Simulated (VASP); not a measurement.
# CuW17S36 (a cell with a defect) in VASP: further runs

Runs on CuW17S36 (a cell with a defect). Level: PBE. Tasks: single point.

All numbers are computed with VASP 6.6.1; they aren't measurements. Logs are shortened: lines on timing, memory, paths and dates and some standing lists are left out, and cuts for length are marked.

## Step 1: The cell of the first run

The cell holds a defect, 54 atoms: a = 9.381 Å, b = 9.381 Å, c = 12.165 Å, α = 90.00°, β = 90.00°, γ = 120.00°.

## Step 2: Single point, PBE

The input, INCAR:

```
SYSTEM = CuW17S36
PREC     = Accurate       ! precision mode
ENCUT    = 520            ! plane-wave cutoff, eV
EDIFF    = 1E-6           ! SCF threshold, eV
ISMEAR   = -1             ! smearing method
SIGMA    = 0.01           ! smearing width, eV
LREAL    = Auto         
LASPH    = .TRUE.         ! aspherical terms in the spheres
NELM     = 120            ! most SCF steps
ALGO     = Normal         ! electronic algorithm
ISIF     = 2              ! what is computed and relaxed
LWAVE    = .FALSE.        ! write WAVECAR
LCHARG   = .FALSE.        ! write CHGCAR
GGA      = PE             ! functional
NELECT   = 466.0        
NBANDS   = 266            ! bands
GGA_COMPAT= .FALSE.
```

The input, KPOINTS:

```
Automatic mesh
0
Gamma
  1 1 1
  0.25 0.25 0.25
```

The input, POSCAR:

```
CuW17S36
1.0
    9.3812494600     -0.0000000900      0.0000000000
   -4.6906246600      8.1244004000      0.0000000000
    0.0000000000      0.0000000000     12.1647637100
W S Cu
17 36 1
Direct
    0.1111111100      0.2222222200      0.2500000000
    0.2222222200      0.1111111100      0.7500000000
    0.1111111100      0.5555555600      0.2500000000
    0.2222222200      0.4444444400      0.7500000000
    0.1111111100      0.8888888900      0.2500000000
    0.2222222200      0.7777777800      0.7500000000
    0.4444444400      0.2222222200      0.2500000000
    0.5555555600      0.1111111100      0.7500000000
    0.4444444400      0.5555555600      0.2500000000
    0.4444444400      0.8888888900      0.2500000000
    0.5555555600      0.7777777800      0.7500000000
    0.7777777800      0.2222222200      0.2500000000
    0.8888888900      0.1111111100      0.7500000000
    0.7777777800      0.5555555600      0.2500000000
    0.8888888900      0.4444444400      0.7500000000
    0.7777777800      0.8888888900      0.2500000000
    0.8888888900      0.7777777800      0.7500000000
    0.1111111100      0.2222222200      0.6215924400
    0.2222222200      0.1111111100      0.1215924400
    0.1111111100      0.2222222200      0.8784075600
    0.2222222200      0.1111111100      0.3784075600
    0.1111111100      0.5555555600      0.6215924400
    0.2222222200      0.4444444400      0.1215924400
    0.1111111100      0.5555555600      0.8784075600
    0.2222222200      0.4444444400      0.3784075600
    0.1111111100      0.8888888900      0.6215924400
    0.2222222200      0.7777777800      0.1215924400
    0.1111111100      0.8888888900      0.8784075600
    0.2222222200      0.7777777800      0.3784075600
    0.4444444400      0.2222222200      0.6215924400
    0.5555555600      0.1111111100      0.1215924400
    0.4444444400      0.2222222200      0.8784075600
    0.5555555600      0.1111111100      0.3784075600
    0.4444444400      0.5555555600      0.6215924400
    0.5555555600      0.4444444400      0.1215924400
    0.4444444400      0.5555555600      0.8784075600
    0.5555555600      0.4444444400      0.3784075600
    0.4444444400      0.8888888900      0.6215924400
    0.5555555600      0.7777777800      0.1215924400
    0.4444444400      0.8888888900      0.8784075600
    0.5555555600      0.7777777800      0.3784075600
    0.7777777800      0.2222222200      0.6215924400
    0.8888888900      0.1111111100      0.1215924400
    0.7777777800      0.2222222200      0.8784075600
    0.8888888900      0.1111111100      0.3784075600
    0.7777777800      0.5555555600      0.6215924400
    0.8888888900      0.4444444400      0.1215924400
    0.7777777800      0.5555555600      0.8784075600
    0.8888888900      0.4444444400      0.3784075600
    0.7777777800      0.8888888900      0.6215924400
    0.8888888900      0.7777777800      0.1215924400
    0.7777777800      0.8888888900      0.8784075600
    0.8888888900      0.7777777800      0.3784075600
    0.5555555600      0.4444444400      0.7500000000
```

Potentials or basis: VASP PAW PBE potentials, release 64 (W_sv, S, Cu).

The run is started by

```console
$ cat potpaw_PBE.64/W_sv/POTCAR potpaw_PBE.64/S/POTCAR potpaw_PBE.64/Cu/POTCAR > POTCAR
$ mpirun -np 1 vasp_std > vasp.out
```

OUTCAR:

```text
SYSTEM = CuW17S36
   PREC = Accurate
   ENCUT = 520
   EDIFF = 1E-6
   ISMEAR = -1
   LREAL = Auto
   LASPH = .TRUE.
   NELM = 120
   ISIF = 2
   GGA = PE
   NELECT = 466.0

 ion  position               nearest neighbor table
   1  0.111  0.222  0.250-  43 2.39  45 2.39  23 2.39  25 2.39  19 2.39  21 2.39  16 3.13   7 3.13
                            12 3.13   5 3.13   9 3.13   3 3.13
   2  0.222  0.111  0.750-  30 2.39  32 2.39  26 2.39  28 2.39  18 2.39  20 2.39  17 3.13  13 3.13
                             4 3.13   6 3.13  54 3.13   8 3.13
   3  0.111  0.556  0.250-  47 2.39  49 2.39  27 2.39  29 2.39  23 2.39  25 2.39  10 3.13   9 3.13
                            14 3.13   5 3.13  12 3.13   1 3.13
   4  0.222  0.444  0.750-  34 2.39  36 2.39  18 2.39  20 2.39  22 2.39  24 2.39  13 3.13  15 3.13
                             2 3.13  11 3.13  54 3.13   6 3.13
   5  0.111  0.889  0.250-  51 2.39  53 2.39  19 2.39  21 2.39  27 2.39  29 2.39   7 3.13  14 3.13
                            10 3.13  16 3.13   3 3.13   1 3.13
   6  0.222  0.778  0.750-  38 2.39  40 2.39  22 2.39  24 2.39  26 2.39  28 2.39  17 3.13   2 3.13
                             8 3.13  15 3.13  11 3.13   4 3.13
   7  0.444  0.222  0.250-  19 2.39  21 2.39  35 2.39  37 2.39  31 2.39  33 2.39   5 3.13   1 3.13
                            10 3.13  14 3.13  12 3.13   9 3.13
   8  0.556  0.111  0.750-  42 2.39  44 2.39  38 2.39  40 2.39  30 2.39  32 2.39  15 3.13  13 3.13
                            54 3.13  11 3.13   6 3.13   2 3.13
   9  0.444  0.556  0.250-  23 2.39  25 2.39  39 2.39  41 2.39  35 2.39  37 2.39   3 3.13  10 3.13
[... 51 lines left out ...]
  52  0.778  0.889  0.878-  11 2.39  13 2.39  17 2.39
  53  0.889  0.778  0.378-   5 2.39  14 2.39  16 2.39
  54  0.556  0.444  0.750-  46 2.39  48 2.39  30 2.39  32 2.39  34 2.39  36 2.39  15 3.13   8 3.13
                             2 3.13  17 3.13   4 3.13  11 3.13

  LATTYP: Found a hexagonal cell.
 ALAT       =     9.3812494600
 C/A-ratio  =     1.2967103968

  Lattice vectors:

 A1 = (   9.3812494600,  -0.0000000900,   0.0000000000)
 A2 = (  -4.6906246600,   8.1244004000,   0.0000000000)
 A3 = (   0.0000000000,   0.0000000000,  12.1647637100)

Analysis of symmetry for initial positions (statically):
=====================================================================
 Subroutine PRICEL returns:
 Original cell was already a primitive cell.

 Routine SETGRP: Setting up the symmetry group for a
 hexagonal supercell.

 Subroutine GETGRP returns: Found 12 space group operations
 (whereof  2 operations were pure point group operations)
 out of a pool of 24 trial point group operations.

The static configuration has the point symmetry C_1h.
 The point group associated with its full space group is D_3h.

Analysis of symmetry for dynamics (positions and initial velocities):
=====================================================================
 Subroutine PRICEL returns:
 Original cell was already a primitive cell.

 Routine SETGRP: Setting up the symmetry group for a
 hexagonal supercell.

 Subroutine GETGRP returns: Found 12 space group operations
 (whereof  2 operations were pure point group operations)
 out of a pool of 24 trial point group operations.

The dynamic configuration has the point symmetry C_1h.
 The point group associated with its full space group is D_3h.

 Subroutine INISYM returns: Found 12 space group operations
 (whereof  2 operations are pure point group operations),
 and found     1 'primitive' translations

----------------------------------------------------------------------------------------

                                     Primitive cell

  volume of cell :     927.1621

  direct lattice vectors                    reciprocal lattice vectors
     9.381249460 -0.000000090  0.000000000     0.106595610  0.061543003  0.000000000
    -4.690624660  8.124400400  0.000000000     0.000000001  0.123086007  0.000000000
     0.000000000  0.000000000 12.164763710     0.000000000  0.000000000  0.082204638

  length of vectors
     9.381249460  9.381249467 12.164763710     0.123086007  0.123086007  0.082204638

  position of ions in fractional coordinates (direct lattice)
     0.111111110  0.222222220  0.250000000
     0.222222220  0.111111110  0.750000000
     0.111111110  0.555555560  0.250000000
     0.222222220  0.444444440  0.750000000
     0.111111110  0.888888890  0.250000000
[... 119 lines left out ...]
     0.000000001  0.123086007  0.000000000     0.000000000  1.000000000  0.000000000
     0.000000000  0.000000000  0.082204638     0.000000000  0.000000000  1.000000000

  Length of vectors
     0.123086007  0.123086007  0.082204638

  Shift w.r.t. Gamma in fractional coordinates (k-lattice)
     0.250000000  0.250000000  0.250000000

 Subroutine IBZKPT returns following result:
 ===========================================

 Found      1 irreducible k-points:

 Following reciprocal coordinates:
            Coordinates               Weight
  0.250000  0.250000  0.250000     12.000000
   k-points           NKPTS =      1   k-points in BZ     NKDIM =      1   number of bands    NBANDS=    266
   number of dos      NEDOS =    301   number of ions     NIONS =     54
   total plane-waves  NPLWV = 441000
   dimension x,y,z NGX =    70 NGY =   70 NGZ =   90
   dimension x,y,z NGXF=   140 NGYF=  140 NGZF=  180
   ions per type =              17  36   1
   NGX,Y,Z   is equivalent  to a cutoff of  12.40, 12.40, 12.30 a.u.
   NGXF,Y,Z  is equivalent  to a cutoff of  24.81, 24.81, 24.60 a.u.
 SYSTEM =  CuW17S36
   PREC   = accura    normal or accurate (medium, high low for compatibility)
   ISTART =      0    job   : 0-new  1-cont  2-samecut
   ICHARG =      2    charge: 1-file 2-atom 10-const
   ISPIN  =      1    spin polarized calculation?
   LNONCOLLINEAR =      F non collinear calculations
   LSORBIT =      F    spin-orbit coupling
   LASPH  =      T    aspherical Exc in radial PAW
   ENCUT  =  520.0 eV  38.22 Ry    6.18 a.u.  17.44 17.44 22.62*2*pi/ulx,y,z
   NELM   =    120;   NELMIN=  2; NELMDL= -5     # of ELM steps
   EDIFF  = 0.1E-05   stopping-criterion for ELM
   LREAL  =      T    real-space projection
   EDIFFG = 0.1E-04   stopping-criterion for IOM
   NSW    =      0    number of steps for IOM
   IBRION =     -1    ionic relax: 0-MD 1-quasi-New 2-CG
   NFREE  =      0    steps in history (QN), initial steepest desc. (CG)
   ISIF   =      2    stress and relaxation
   ISYM   =      2    0-nonsym 1-usesym 2-fastsym
   POTIM  = 0.5000    time-step for ionic-motion
   TEBEG  =    0.0;   TEEND  =   0.0 temperature during run
   PSTRESS=    0.0 pullay stress
   NELECT =     466.0000    total number of electrons
   NUPDOWN=      -1.0000    fix difference up-down
   EMIN   =  10.00;   EMAX   =-10.00  energy-range for DOS
   EFERMI =   0.00;   METHOD = LEGACY
   ISMEAR =    -1;   SIGMA  =   0.01  broadening in eV -4-tet -1-fermi 0-gaus
   EFERMI_NEDOS =   21; number of points for ismear=-14 and -15
   IALGO  =     38    algorithm
   IMIX   =      4    mixing-type and parameters
     AMIX     =   0.40;   BMIX     =  1.00
     AMIX_MAG =   1.60;   BMIX_MAG =  1.00
  volume/ion in A,a.u.               =      17.17       115.87
  Fermi-wavevector in a.u.,A,eV,Ry     =   1.301622  2.459709 23.051263  1.694220
  Thomas-Fermi vector in A             =   2.432744
   LORBIT       =      0    0 simple, 1 ext, 2 COOP (PROOUT), +10 PAW based schemes
   GGA     = PE    functional components
   LHFCALC =     F    Hartree Fock is set to
   AEXX    =    0.0000 exact exchange contribution
   IVDW    =     0    specifies the selected vdW correction
   LEPSILON=     F    determine dielectric tensor
   LRPA    =     F    only Hartree local field effects (RPA)
 non-spin polarized calculation
  energy-cutoff  :      520.00
  volume of cell :      927.16
 maximum number of plane-waves:     24957
 NGX is ok and might be reduce to    70

 number of electron     465.9999976 magnetization

 Free energy of the ion-electron system (eV)
  ---------------------------------------------------
  ext. energy  EPLUGINS =         0.00000000
  ---------------------------------------------------
  free energy    TOTEN  =      -401.17143778 eV

  energy without entropy =     -401.14439028  energy(sigma->0) =     -401.15791403

 E-fermi :   7.9376     XC(G=0): -11.1117

 val. band max:        7.9315243669   @ k =   0.2500   0.2500   0.2500
 cond. band min:       7.9433837582   @ k =   0.2500   0.2500   0.2500
 fundamental gap:      0.0118593913
 Fermi energy:         7.9376456457

 k-point     1 :       0.2500    0.2500    0.2500
  band No.  band energies     occupation
      1     -66.9867      2.00000
      2     -66.9824      2.00000
      3     -66.9813      2.00000
      4     -66.9729      2.00000
      5     -66.9722      2.00000
      6     -66.9699      2.00000
[... 237 lines left out ...]
    244       9.6703      0.00000
    245       9.7033      0.00000
 [bands above 245 left out]

------------------------ aborting loop because EDIFF is reached ----------------------------------------

  FORCE on cell =-STRESS in cart. coord.  units (eV):
  Direction    XX          YY          ZZ          XY          YZ          ZX
  --------------------------------------------------------------------------------------
  -------------------------------------------------------------------------------------
  Total       63.2056977     63.2056978     64.2817114     -0.0000001     -0.0000000      0.0000000
  in kB      109.2222537    109.2222538    111.0816531     -0.0000001     -0.0000000      0.0000000
  external PRESSURE =     109.8420535 kB  Pullay stress =       0.0000000 kB

 VOLUME and BASIS-vectors are now :
 -----------------------------------------------------------------------------
  energy-cutoff  :      520.00
  volume of cell :      927.16
      direct lattice vectors                 reciprocal lattice vectors
     9.381249460 -0.000000090  0.000000000     0.106595610  0.061543003  0.000000000
    -4.690624660  8.124400400  0.000000000     0.000000001  0.123086007  0.000000000
     0.000000000  0.000000000 12.164763710     0.000000000  0.000000000  0.082204638

 POSITION                                       TOTAL-FORCE (eV/Angst)
 -----------------------------------------------------------------------------------
      0.00000      1.80542      3.04119         0.003269      0.001887      0.000000
      1.56354      0.90271      9.12357         0.317330     -0.325765      0.000000
     -1.56354      4.51356      3.04119        -0.000000     -0.029340      0.000000
      0.00000      3.61084      9.12357        -0.123456      0.437699      0.000000
     -3.12708      7.22169      3.04119        -0.025409      0.014670      0.000000
     -1.56354      6.31898      9.12357        -0.000000     -0.000000      0.000000
[... 46 lines left out ...]
      4.69062      6.31898      4.60324         0.005252     -0.016663      0.628705
      3.12708      3.61084      9.12357        -0.000000     -0.000000      0.000000
 -----------------------------------------------------------------------------------
    total drift:                                0.002267     -0.001309     -0.000000

  FREE ENERGIE OF THE ION-ELECTRON SYSTEM (eV)
  ---------------------------------------------------
  free  energy   TOTEN  =      -401.1714377831 eV

  energy  without entropy=     -401.1443902841  energy(sigma->0) =     -401.15791403
```

Wall time 86 min (1 thread of Intel Xeon 8259CL, shared host); peak memory 0.98 GiB.

Results:

```
Free energy   : -401.1714 eV
Largest force : 0.697 eV/Å
```

Forces on the atoms (eV/Å):
```
W    0.003  0.002  0.000
W    0.317 -0.326  0.000
W    0.000 -0.029  0.000
W   -0.123  0.438  0.000
W   -0.025  0.015  0.000
W    0.000  0.000  0.000
W    0.000 -0.021  0.000
W   -0.317 -0.326  0.000
W   -0.018  0.011  0.000
W    0.025  0.015  0.000
W   -0.441 -0.112  0.000
W   -0.003  0.002  0.000
W    0.000  0.000  0.000
W    0.018  0.011  0.000
W    0.123  0.438  0.000
W    0.000 -0.004  0.000
W    0.441 -0.112  0.000
S    0.117  0.067 -0.557
S    0.017  0.004 -0.629
S    0.117  0.067  0.557
S    0.017  0.004  0.629
S    0.000  0.029 -0.617
S    0.012  0.013 -0.629
S    0.000  0.029  0.617
S    0.012  0.013  0.629
S    0.026 -0.015 -0.617
S    0.000  0.000 -0.648
S    0.026 -0.015  0.617
S    0.000  0.000  0.648
S    0.000 -0.582 -0.383
S   -0.017  0.004 -0.629
S    0.000 -0.582  0.383
S   -0.017  0.004  0.629
S   -0.504  0.291 -0.383
S    0.000  0.000 -0.611
S   -0.504  0.291  0.383
S    0.000  0.000  0.611
S   -0.026 -0.015 -0.617
S   -0.005 -0.017 -0.629
S   -0.026 -0.015  0.617
S   -0.005 -0.017  0.629
S   -0.117  0.067 -0.557
S    0.000  0.000 -0.603
S   -0.117  0.067  0.557
S    0.000  0.000  0.603
S    0.504  0.291 -0.383
S   -0.012  0.013 -0.629
S    0.504  0.291  0.383
S   -0.012  0.013  0.629
S    0.000 -0.135 -0.557
S    0.005 -0.017 -0.629
S    0.000 -0.135  0.557
S    0.005 -0.017  0.629
Cu   0.000  0.000  0.000
```

Levels at points of the mesh, in eV from the Fermi level:
| k point | band 229 | band 230 | band 231 | band 232 | band 233 | band 234 | band 235 | band 236 | band 237 | band 238 |
| --- | --- | --- | --- | --- | --- | --- | --- | --- | --- | --- |
| (0.25, 0.25, 0.25) | -1.18 | -0.97 | -0.43 | -0.05 | -0.01 | 0.01 | 0.26 | 1.09 | 1.15 | 1.18 |

Caveat: the k points lie up to 0.77 Å⁻¹ apart; the cell carries a net charge on a neutralising background, which shifts energy and pressure; the cell is charged against a uniform background, so pressure and absolute levels hang on convention; spin-orbit coupling is left out, which moves the levels of the heavy elements.

[end of part 1 of 2]
